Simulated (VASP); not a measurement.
## CoO: single point with PBE

The system is CoO.

```
CELL_PARAMETERS angstrom
3.19765 0.00000 0.00000
-1.59882 2.76924 0.00000
0.00000 0.00000 5.22871
ATOMIC_POSITIONS crystal
Co 0.33333 0.66667 0.50336
Co 0.00000 0.00000 0.00347
O 0.33333 0.66667 0.87156
O 0.00000 0.00000 0.37161
```

```
Program                : VASP 6.6.1
Task                   : single point
Functional             : PBE
Potentials or basis    : VASP PAW PBE potentials, release 64 (Co, O)
Cutoff                 : 520 eV
k mesh                 : 10 × 10 × 5
Occupations            : fermi-dirac, width 0.05 eV
Spin                   : collinear spin, ferrimagnetic start
Starting moments       : [2.0, -1.0, 0.0, 0.0] μB
Dipole correction      : no
Further INCAR settings : ALGO = Normal; EDIFF = 1e-06; NBANDS = 27
```

The pressure is -0.7 GPa and the largest force is 0.170 eV/Å. The band gap on the k mesh is 0.14 eV (least direct gap 0.22 eV), the net moment is 0.00 μB per cell and the site moments are Co +2.30, -2.29; O -0.15, +0.15 μB. The valence electrons inside the program's atomic spheres are Co 7.99; O 4.99.

Forces in eV/Å, atoms in the order of the input:
```
Co   0.000  0.000  0.170
Co   0.000  0.000  0.164
O    0.000  0.000 -0.165
O    0.000  0.000 -0.169
```

Stress tensor (GPa, compression positive):
```
-0.96  0.00  0.00
 0.00 -0.96  0.00
 0.00  0.00 -0.21
```

Levels at points of the mesh, in eV from the valence-band top:
Spin up:
| k point | band 12 | band 13 | band 14 | band 15 | band 16 | band 17 | band 18 | band 19 |
| --- | --- | --- | --- | --- | --- | --- | --- | --- |
| (0.00, 0.00, 0.00) | -1.00 | -1.00 | -0.04 | -0.04 | 0.29 | 1.69 | 2.15 | 2.15 |
| (0.50, 0.00, 0.00) | -1.79 | -1.38 | -0.34 | -0.09 | 0.14 | 0.88 | 1.40 | 5.86 |
Spin down:
| k point | band 13 | band 14 | band 15 | band 16 | band 17 | band 18 |
| --- | --- | --- | --- | --- | --- | --- |
| (0.00, 0.00, 0.00) | -1.00 | -0.04 | -0.04 | 0.30 | 1.69 | 2.15 |
| (0.50, 0.00, 0.00) | -1.38 | -0.33 | -0.08 | 0.15 | 0.88 | 1.41 |

Run time: 88 s on 1 thread of Intel(R) Xeon(R) Platinum 8488C (Sapphire Rapids) (shared host), peak memory 0.24 GiB.

A k mesh can miss the band edges.
